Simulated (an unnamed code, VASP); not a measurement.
# One calculation of TePt, two programs

```
CELL_PARAMETERS angstrom
4.19830 0.00000 0.00000
-2.09915 3.63583 0.00000
0.00000 0.00000 5.50407
ATOMIC_POSITIONS crystal
Te 0.28045 0.66667 0.25000
Te 0.71955 0.33333 0.75000
Pt 0.92123 0.00000 0.00000
Pt 0.07877 0.00000 0.50000
```

Change from the starting cell: mode 4 frozen in at -0.331 Å and mode 7 at -0.222 Å (largest displacements).

Alike in both runs: task single point; functional LDA; k mesh 12 × 12 × 8; occupations gaussian, width 0.15 eV; no spin polarisation.

|  | VASP | unnamed code |
| --- | --- | --- |
| version | VASP 6.6.1 | unnamed code |
| potentials or method | VASP PAW LDA potentials, release 64 (Te, Pt) | scalar-relativistic, plane waves, PAW |
| plane-wave cutoff (eV) | 500 | 420 |
| valence electrons in the cell | 32 | 68 |

VASP gave:

| Property | Result |
| --- | --- |
| gap on the k mesh at the Fermi level (eV) | none |
| pressure (GPa) | 6.9 |
| traceless stress, the component that is largest in VASP (GPa) | -5.07 |
| rms of the force components (eV/Å) | 1.493 |

Task: Estimate the unnamed code's values.

Result: gap on the k mesh at the Fermi level (eV): none; pressure (GPa): 6.7; traceless stress, the component that is largest in VASP (GPa): -4.96; rms of the force components (eV/Å): 1.485.

The unnamed code warns that its potentials were made for another functional, while VASP's fit it. LDA's correlation is that of Perdew and Zunger in VASP and of Perdew and Wang (1992) in the unnamed code. Atom by atom the forces differ by 0.011 eV/Å (rms over components). A gap of «none» marks a metal or a gap that the smearing closes. VASP's potentials hold 32 valence electrons a cell and the unnamed code's 68, so a difference there can come from the potentials and not from the codes.

Neither program's run includes spin-orbit coupling.

How long it took:

|  | VASP | unnamed code |
| --- | --- | --- |
| wall time | not given | 53 s |
| run on | 1 core | 2 threads |
| processor | virtual AMD Turin | Arm Neoverse V2 |
| launch command | `mpirun -np 1 vasp_std > vasp.out` | `dft run input.yaml --threads 2 --pin off --max-ram 4096MiB --backend cpu --events-out ev --progress --plain --runs-dir out` |

Each time is that of a single run on a host shared with other jobs, which can slow it. A run may also have computed things that aren't shown. The unnamed code was a development build. These times show the scale of the cost.
